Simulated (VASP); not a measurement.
Here is a VASP 6.6.1 calculation.

File POSCAR:

```
Ga3BAs4
1.0
    5.4502578523      0.0000000000      0.0000000000
    0.0000000000      5.4502578523      0.0000000000
    0.0000000000      0.0000000000      5.4502578523
B As Ga
1 4 3
Direct
    0.0000000000      0.0000000000      0.0000000000
    0.2290595200      0.2290595200      0.2290595200
    0.7709404800      0.7709404800      0.2290595200
    0.7709404800      0.2290595200      0.7709404800
    0.2290595200      0.7709404800      0.7709404800
    0.5000000000      0.5000000000      0.0000000000
    0.5000000000      0.0000000000      0.5000000000
    0.0000000000      0.5000000000      0.5000000000
```

INCAR.step1

```
PREC = Accurate
ENCUT = 520
ISMEAR = -1
SIGMA = 0.02
LREAL = F
LASPH = T
NELM = 80
NBANDS = 41
GGA = PE
ALGO = Normal
EDIFF = 1E-4
LWAVE = T
LCHARG = F
```

File INCAR.step2:

```
PREC = Accurate
ENCUT = 520
EDIFF = 1E-6
ISMEAR = -1
SIGMA = 0.02
LREAL = F
LASPH = T
NELM = 80
ALGO = Normal
ISIF = 2
LWAVE = F
LCHARG = F
METAGGA = R2SCAN
LMIXTAU = T
NBANDS = 41
ISTART = 1
```

File KPOINTS:

```
regular mesh
0
Gamma
  4 4 4
```

Potentials or basis: VASP PAW PBE potentials, release 64 (B, As, Ga_d).

Run with:

```console
$ cat potpaw_PBE.64/B/POTCAR potpaw_PBE.64/As/POTCAR potpaw_PBE.64/Ga_d/POTCAR > POTCAR
$ cp INCAR.step1 INCAR
$ mpirun -np 1 vasp_std > vasp.out
$ cp INCAR.step2 INCAR
$ mpirun -np 1 vasp_std > vasp.out
```

Predict the pressure.

0.2 GPa.

What does it give for the band gap on the k mesh?

0.80 eV (least direct gap 1.19 eV).

Caveat: semilocal functionals underestimate gaps, and a narrow one can read as zero; the PAW data sets were made with another functional, which shifts forces and pressure a little. A k mesh can miss the band edges.

Time and hardware: the r2SCAN single point behind this (8 atoms in its input) took 1.9 min of wall time on one MPI rank of Intel Xeon 6975P-C (Granite Rapids). The host was shared with other jobs.
